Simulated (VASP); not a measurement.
# CoO (P1) in VASP: notebook

The runs below take CoO through single point, with PBEsol.

Everything below comes from runs of VASP 6.6.1. Logs are shortened: lines on timing, memory, paths and dates and some standing lists are left out, and cuts for length are marked.

### Step 1. The cell of the first run

The typed cell holds 16 atoms: a = 6.328 Å, b = 6.328 Å, c = 6.328 Å, α = 60.85°, β = 60.85°, γ = 60.85°.

### Step 2. Single point, PBEsol

The input, INCAR:

```
SYSTEM = CoO
  PREC = Accurate
  ENCUT = 520
  EDIFF = 1E-6
  ISMEAR = -1
  SIGMA = 0.17
  LREAL = .FALSE.
  LASPH = .TRUE.
  NELM = 120
  ALGO = Normal
  ISIF = 2
  LWAVE = .FALSE.
  LCHARG = .FALSE.
  GGA = PS
  NBANDS = 74
  GGA_COMPAT = .FALSE.
```

The input, KPOINTS:

```
regular mesh
0
G
  3 3 3
  0 0 0
```

The input, POSCAR:

```
CoO
1.0
   -3.2044400000     -1.8500840000      5.1329420000
    3.2044400000     -1.8500840000      5.1329420000
    0.0000000000      3.7001680000      5.1329420000
Co O
8 8
Direct
    0.9838642000      0.9926644896      0.9144839110
    0.4952936905      0.5930018704      0.4764211259
    0.6002374780      0.3731775237      0.9769284854
    1.0272512918      0.9736069733      0.5169375721
    0.5381481339      1.0541821367      0.3983994123
    0.9871189227      0.4220903998      1.0535888155
    1.0378826834      0.5888494670      0.4869484639
    0.6005656560      1.0476016435      0.9712661560
    0.3781052947      0.4131504196      0.3855742596
    0.9018850231      0.7812087114      0.8667889644
    0.8832556363      0.8859082059      0.2968248247
    0.3574282536      0.3761522740      0.8945500844
    0.9351486772      0.3373219119      0.8526849260
    0.3604349989      0.9019648762      0.2678921094
    0.4648188317      0.9270212758      0.7240809373
    0.8799332399      0.3820303302      0.3920196622
```

Potentials or basis: VASP PAW PBE potentials, release 64 (Co, O).

On the command line:

```sh
$ cat potpaw_PBE.64/Co/POTCAR potpaw_PBE.64/O/POTCAR > POTCAR
$ mpirun -np 1 vasp_std > vasp.out
```

OUTCAR:

```text
SYSTEM = CoO
   PREC = Accurate
   ENCUT = 520
   EDIFF = 1E-6
   ISMEAR = -1
   LREAL = .FALSE.
   LASPH = .TRUE.
   NELM = 120
   ISIF = 2
   GGA = PS

 ion  position               nearest neighbor table
   1  0.984  0.993  0.914-  10 1.84  13 1.91  11 2.01   8 2.14   4 2.45   3 2.48   5 3.03
   2  0.495  0.593  0.476-  14 1.80   9 2.01  16 2.06  12 2.24   4 2.75   5 2.84   7 2.88   3 3.04
                             6 3.07
   3  0.600  0.373  0.977-  13 1.80  12 1.84   8 2.08   9 2.34   5 2.42   1 2.48   6 2.89   2 3.04

   4  0.027  0.974  0.517-  10 1.90  14 1.91  16 2.13  11 2.36   1 2.45   7 2.50   2 2.75   8 2.88
                             6 2.94
   5  0.538  0.054  0.398-  15 1.71  11 1.83   9 1.96  14 2.37   3 2.42   8 2.55   2 2.84   1 3.03

   6  0.987  0.422  0.054-  13 1.80  16 1.83  10 1.91  12 1.98   3 2.89   4 2.94   2 3.07   7 3.10

   7  0.038  0.589  0.487-  11 1.76   9 1.82  13 2.07  16 2.39   4 2.50   2 2.88   6 3.10
   8  0.601  0.048  0.971-  12 1.89  14 1.89  10 1.91   3 2.08   1 2.14   5 2.55   4 2.88
   9  0.378  0.413  0.386-   7 1.82   5 1.96   2 2.01   3 2.34
  10  0.902  0.781  0.867-   1 1.84   4 1.90   8 1.91   6 1.91
  11  0.883  0.886  0.297-   7 1.76   5 1.83   1 2.01   4 2.36
  12  0.357  0.376  0.895-   3 1.84   8 1.89   6 1.98   2 2.24
  13  0.935  0.337  0.853-   3 1.80   6 1.80   1 1.91   7 2.07
  14  0.360  0.902  0.268-   2 1.80   8 1.89   4 1.91   5 2.37
  15  0.465  0.927  0.724-   5 1.71
  16  0.880  0.382  0.392-   6 1.83   2 2.06   4 2.13   7 2.39

  LATTYP: Found a trigonal (rhomboedric) cell.
 ALAT       =     6.3275856451
 COS(alpha) =     0.4870698591

  Lattice vectors:

 A1 = (  -3.2044400000,  -1.8500840000,   5.1329420000)
 A2 = (   3.2044400000,  -1.8500840000,   5.1329420000)
 A3 = (   0.0000000000,   3.7001680000,   5.1329420000)

Analysis of symmetry for initial positions (statically):
=====================================================================
 Subroutine PRICEL returns:
 Original cell was already a primitive cell.

 Routine SETGRP: Setting up the symmetry group for a
 trigonal (rhombohedral) supercell.

 Subroutine GETGRP returns: Found  1 space group operations
 (whereof  1 operations were pure point group operations)
 out of a pool of 12 trial point group operations.

The static configuration has the point symmetry C_1 .

Analysis of symmetry for dynamics (positions and initial velocities):
=====================================================================
 Subroutine PRICEL returns:
 Original cell was already a primitive cell.

 Routine SETGRP: Setting up the symmetry group for a
 trigonal (rhombohedral) supercell.

 Subroutine GETGRP returns: Found  1 space group operations
 (whereof  1 operations were pure point group operations)
 out of a pool of 12 trial point group operations.

The dynamic configuration has the point symmetry C_1 .

 Subroutine INISYM returns: Found  1 space group operations
 (whereof  1 operations are pure point group operations),
 and found     1 'primitive' translations

----------------------------------------------------------------------------------------

                                     Primitive cell

  volume of cell :     182.5834

  direct lattice vectors                    reciprocal lattice vectors
    -3.204440000 -1.850084000  5.132942000    -0.156033504 -0.090086000  0.064940016
     3.204440000 -1.850084000  5.132942000     0.156033504 -0.090086000  0.064940016
     0.000000000  3.700168000  5.132942000     0.000000000  0.180171999  0.064940016

  length of vectors
     6.327585645  6.327585645  6.327585385     0.191518007  0.191518007  0.191518028

  position of ions in fractional coordinates (direct lattice)
     0.983864200  0.992664490  0.914483911
     0.495293690  0.593001870  0.476421126
     0.600237478  0.373177524  0.976928485
     0.027251292  0.973606973  0.516937572
     0.538148134  0.054182137  0.398399412
     0.987118923  0.422090400  0.053588815
[... 8 lines left out ...]
     0.464818832  0.927021276  0.724080937
     0.879933240  0.382030330  0.392019662

  ion indices of the primitive-cell ions
   primitive index   ion index
                 1           1
                 2           2
                 3           3
                 4           4
                 5           5
                 6           6
[... 8 lines left out ...]
                15          15
                16          16

----------------------------------------------------------------------------------------

 KPOINTS: regular mesh

Automatic generation of k-mesh.
 Grid dimensions read from file:
 generate k-points for:    3    3    3

 Generating k-lattice:

  Cartesian coordinates                     Fractional coordinates (reciprocal lattice)
    -0.052011168 -0.030028667  0.021646672     0.333333333 -0.000000000 -0.000000000
     0.052011168 -0.030028667  0.021646672    -0.000000000  0.333333333 -0.000000000
     0.000000000  0.060057333  0.021646672    -0.000000000 -0.000000000  0.333333333

  Length of vectors
     0.063839336  0.063839336  0.063839343

  Shift w.r.t. Gamma in fractional coordinates (k-lattice)
     0.000000000  0.000000000  0.000000000

 Subroutine IBZKPT returns following result:
 ===========================================

 Found     14 irreducible k-points:

 Following reciprocal coordinates:
            Coordinates               Weight
  0.000000  0.000000  0.000000      1.000000
  0.333333 -0.000000  0.000000      2.000000
 -0.000000  0.333333  0.000000      2.000000
  0.000000  0.000000  0.333333      2.000000
  0.333333  0.333333  0.000000      2.000000
 -0.333333  0.000000 -0.333333      2.000000
  0.000000  0.333333  0.333333      2.000000
 -0.333333  0.333333  0.000000      2.000000
  0.333333  0.000000 -0.333333      2.000000
  0.000000 -0.333333  0.333333      2.000000
  0.333333  0.333333  0.333333      2.000000
 -0.333333  0.333333  0.333333      2.000000
  0.333333 -0.333333  0.333333      2.000000
  0.333333  0.333333 -0.333333      2.000000
   k-points           NKPTS =     14   k-points in BZ     NKDIM =     14   number of bands    NBANDS=     74
   number of dos      NEDOS =    301   number of ions     NIONS =     16
   total plane-waves  NPLWV = 110592
   dimension x,y,z NGX =    48 NGY =   48 NGZ =   48
   dimension x,y,z NGXF=    96 NGYF=   96 NGZF=   96
   ions per type =               8   8
   NGX,Y,Z   is equivalent  to a cutoff of  12.61, 12.61, 12.61 a.u.
   NGXF,Y,Z  is equivalent  to a cutoff of  25.22, 25.22, 25.22 a.u.
 SYSTEM =  CoO
   PREC   = accura    normal or accurate (medium, high low for compatibility)
   ISTART =      0    job   : 0-new  1-cont  2-samecut
   ICHARG =      2    charge: 1-file 2-atom 10-const
   ISPIN  =      1    spin polarized calculation?
   LNONCOLLINEAR =      F non collinear calculations
   LSORBIT =      F    spin-orbit coupling
   LASPH  =      T    aspherical Exc in radial PAW
   ENCUT  =  520.0 eV  38.22 Ry    6.18 a.u.  11.77 11.77 11.77*2*pi/ulx,y,z
   NELM   =    120;   NELMIN=  2; NELMDL= -5     # of ELM steps
   EDIFF  = 0.1E-05   stopping-criterion for ELM
   LREAL  =      F    real-space projection
   EDIFFG = 0.1E-04   stopping-criterion for IOM
   NSW    =      0    number of steps for IOM
   IBRION =     -1    ionic relax: 0-MD 1-quasi-New 2-CG
   NFREE  =      0    steps in history (QN), initial steepest desc. (CG)
   ISIF   =      2    stress and relaxation
   ISYM   =      2    0-nonsym 1-usesym 2-fastsym
   POTIM  = 0.5000    time-step for ionic-motion
   TEBEG  =    0.0;   TEEND  =   0.0 temperature during run
   PSTRESS=    0.0 pullay stress
   NELECT =     120.0000    total number of electrons
   NUPDOWN=      -1.0000    fix difference up-down
   EMIN   =  10.00;   EMAX   =-10.00  energy-range for DOS
   EFERMI =   0.00;   METHOD = LEGACY
   ISMEAR =    -1;   SIGMA  =   0.17  broadening in eV -4-tet -1-fermi 0-gaus
   EFERMI_NEDOS =   21; number of points for ismear=-14 and -15
   IALGO  =     38    algorithm
   IMIX   =      4    mixing-type and parameters
     AMIX     =   0.40;   BMIX     =  1.00
     AMIX_MAG =   1.60;   BMIX_MAG =  1.00
  volume/ion in A,a.u.               =      11.41        77.01
  Fermi-wavevector in a.u.,A,eV,Ry     =   1.423360  2.689761 27.564785  2.025955
  Thomas-Fermi vector in A             =   2.543966
   LORBIT       =      0    0 simple, 1 ext, 2 COOP (PROOUT), +10 PAW based schemes
   GGA     = PS    functional components
   LHFCALC =     F    Hartree Fock is set to
   AEXX    =    0.0000 exact exchange contribution
   IVDW    =     0    specifies the selected vdW correction
   LEPSILON=     F    determine dielectric tensor
   LRPA    =     F    only Hartree local field effects (RPA)
 non-spin polarized calculation
  energy-cutoff  :      520.00
  volume of cell :      182.58
 maximum number of plane-waves:      4939
   NGX = 23   NGY = 23   NGZ = 23

 number of electron     119.9999990 magnetization

 Free energy of the ion-electron system (eV)
  ---------------------------------------------------
  ext. energy  EPLUGINS =         0.00000000
  ---------------------------------------------------
  free energy    TOTEN  =      -109.24523591 eV

  energy without entropy =     -106.91704600  energy(sigma->0) =     -108.08114096

 E-fermi :   5.3747     XC(G=0): -11.4666

 val. band max:        5.3702517616   @ k =  -0.3333   0.3333   0.0000
 cond. band min:       5.3749191405   @ k =   0.0000   0.0000   0.0000
 fundamental gap:      0.0046673789
 Fermi energy:         5.3746863537

 k-point     1 :       0.0000    0.0000    0.0000
  band No.  band energies     occupation
      1     -14.9420      2.00000
      2     -14.4381      2.00000
      3     -14.1415      2.00000
      4     -13.9489      2.00000
      5     -13.6497      2.00000
      6     -13.3622      2.00000
[... 64 lines left out ...]
     71       6.5867      0.00160
     72       6.7893      0.00049
[... 973 lines left out ...]
     71       6.3847      0.00524
     72       6.5176      0.00240
 [bands above 72 left out]

------------------------ aborting loop because EDIFF is reached ----------------------------------------

  FORCE on cell =-STRESS in cart. coord.  units (eV):
  Direction    XX          YY          ZZ          XY          YZ          ZX
  --------------------------------------------------------------------------------------
  -------------------------------------------------------------------------------------
  Total      -15.9899749    -16.3843880     -9.6772190     -2.5139355     -1.5988148     -0.6298699
  in kB     -140.3127597   -143.7737528    -84.9180382    -22.0598990    -14.0296731     -5.5271375
  external PRESSURE =    -123.0015169 kB  Pullay stress =       0.0000000 kB

 VOLUME and BASIS-vectors are now :
 -----------------------------------------------------------------------------
  energy-cutoff  :      520.00
  volume of cell :      182.58
      direct lattice vectors                 reciprocal lattice vectors
    -3.204440000 -1.850084000  5.132942000    -0.156033504 -0.090086000  0.064940016
     3.204440000 -1.850084000  5.132942000     0.156033504 -0.090086000  0.064940016
     0.000000000  3.700168000  5.132942000     0.000000000  0.180171999  0.064940016

 POSITION                                       TOTAL-FORCE (eV/Angst)
 -----------------------------------------------------------------------------------
      0.02820     -0.27300     14.83940        -0.895930     -0.745223      1.671283
      0.31310     -0.25060      8.03160        -0.387428      0.573862     -1.004853
     -0.72760      1.81390     10.01100         2.008299     -0.777019      1.630734
      3.03254      0.06108      7.79076        -0.195371     -0.690237      0.068981
     -1.55084      0.37828      5.08536         0.301354      0.046981      0.322217
     -1.81060     -2.40887      7.50846        -0.212776     -0.076270      0.911569
[... 8 lines left out ...]
      1.48110      0.10420     10.86090         0.132354      1.232864     -0.239006
     -1.59550     -0.88420      8.48980         0.144080      0.061821     -0.383611
 -----------------------------------------------------------------------------------
    total drift:                               -0.001164      0.000993      0.000037

  FREE ENERGIE OF THE ION-ELECTRON SYSTEM (eV)
  ---------------------------------------------------
  free  energy   TOTEN  =      -109.2452359132 eV

  energy  without entropy=     -106.9170460025  energy(sigma->0) =     -108.08114096
```

Run time: 6.4 min. Hardware: 1 thread of AMD EPYC 9R45 (Zen 5), shared host; peak memory 0.36 GiB.

What came out:

```
Free energy            : -109.2452 eV
Pressure               : -12.3 GPa
Largest force          : 4.462 eV/Å
Band gap on the k mesh : zero (band 60 reaches 5.39 eV, above the bottom of band 61 at 5.33 eV)
```

Forces in eV/Å, atoms in the order of the input:
```
Co  -0.896 -0.745  1.671
Co  -0.387  0.574 -1.005
Co   2.008 -0.777  1.631
Co  -0.195 -0.690  0.069
Co   0.301  0.047  0.322
Co  -0.213 -0.076  0.912
Co  -1.070  0.854 -0.872
Co   0.312  1.203 -4.285
O   -0.148 -0.439  0.063
O    0.321  0.123  0.660
O    0.130 -0.797  0.422
O   -0.226 -0.068  0.073
O   -0.280 -0.759  0.245
O    0.065  0.256  0.718
O    0.132  1.233 -0.239
O    0.144  0.062 -0.384
```

Caveat: the k points lie up to 0.40 Å⁻¹ apart; the PAW data sets were made with another functional, which shifts forces and pressure a little; the run has no spin polarisation; semilocal functionals often make such compounds metallic where correlation or magnetic order opens a gap, which also shifts bond lengths. Spin polarisation is off, so any magnetic state and its effect on volume and gap are missing.

### Step 3. Single point, PBEsol

The input, INCAR:

```
PREC = Accurate ; ENCUT = 520
EDIFF = 1E-6 ; ISMEAR = -1
SIGMA = 0.17 ; LREAL = False
LASPH = True ; NELM = 120
ALGO = Normal ; ISIF = 2
LWAVE = False ; LCHARG = False
GGA = PS ; NBANDS = 74
GGA_COMPAT = False
```

The input, KPOINTS:

```
Automatic mesh
0
Gamma
  3 3 3
```

The input, POSCAR:

```
CoO
1.0
   -3.2044400000     -1.8500840000      5.1329420000
    3.2044400000     -1.8500840000      5.1329420000
    0.0000000000      3.7001680000      5.1329420000
Co O
8 8
Direct
    0.9444962036      1.0372737248      0.9394008154
    0.5197011427      0.5248190416      0.4392098091
    0.6223112227      0.4578207032      0.9596144807
    1.0579733466      1.0332576396      0.3958612117
    0.6284018539      1.0428268393      0.3864996037
    1.0111798294      0.4539217749      1.0049438394
    1.1186359038      0.5829104728      0.4961406419
    0.5134024147      1.0523421359      0.9379463152
    0.4287178212      0.3381247690      0.2852635898
    0.8427917021      0.8174830678      0.9248898394
    0.9910699026      0.8888679578      0.2704858148
    0.4100298579      0.3711775155      0.7995040393
    1.0027493605      0.3396069705      0.7763896046
    0.3737707834      0.8347873729      0.2437278816
    0.5001861756      0.8160291934      0.6539997629
    0.8982345161      0.3531158682      0.3347965077
```

Potentials or basis: VASP PAW PBE potentials, release 64 (Co, O).

On the command line:

```sh
$ cat potpaw_PBE.64/Co/POTCAR potpaw_PBE.64/O/POTCAR > POTCAR
$ mpirun -np 1 vasp_std > vasp.out
```

It took 6.1 min on 1 thread of AMD EPYC 9R45 (Zen 5), shared host; peak memory 0.36 GiB.

Results (log left out):

```yaml
Free_energy: -108.7963 eV
Pressure: -5.2 GPa
Largest_force: 3.433 eV/Å
Band_gap_on_the_k_mesh: zero (band 60 reaches 5.56 eV, above the bottom of band 61 at 5.49 eV)
```

Forces on the atoms (eV/Å):
```
Co  -0.362  0.352 -1.256
Co  -1.295  0.671  0.594
Co  -0.082 -0.918 -0.673
Co  -1.462 -0.216  0.436
Co  -1.994  0.410  0.023
Co   0.397 -1.825 -0.668
Co  -0.392  0.105 -0.919
Co  -2.014  1.315 -0.033
O    2.671 -0.388  0.782
O   -0.338 -0.410  0.572
O    1.475  0.815 -2.991
O    1.635 -1.132  0.969
O    1.076  0.293  0.323
O   -0.929 -0.659  1.336
O   -0.778  0.670  0.272
O    2.393  0.918  1.230
```

Stress tensor (GPa, compression positive):
```
-3.95 -2.09 -0.40
-2.09 -8.67 -2.22
-0.40 -2.22 -2.91
```

Levels at points of the mesh, in eV from the Fermi level:
```
           k point  band 56  band 57  band 58  band 59  band 60  band 61  band 62  band 63  band 64  band 65
(0.00, 0.00, 0.00)    -0.44    -0.31    -0.23    -0.15    -0.12     0.01     0.08     0.14     0.32     0.42
```

Caveat: the k points lie up to 0.40 Å⁻¹ apart; the PAW data sets were made with another functional, which shifts forces and pressure a little; the run has no spin polarisation; semilocal functionals often make such compounds metallic where correlation or magnetic order opens a gap, which also shifts bond lengths.

[end of part 1 of 2]
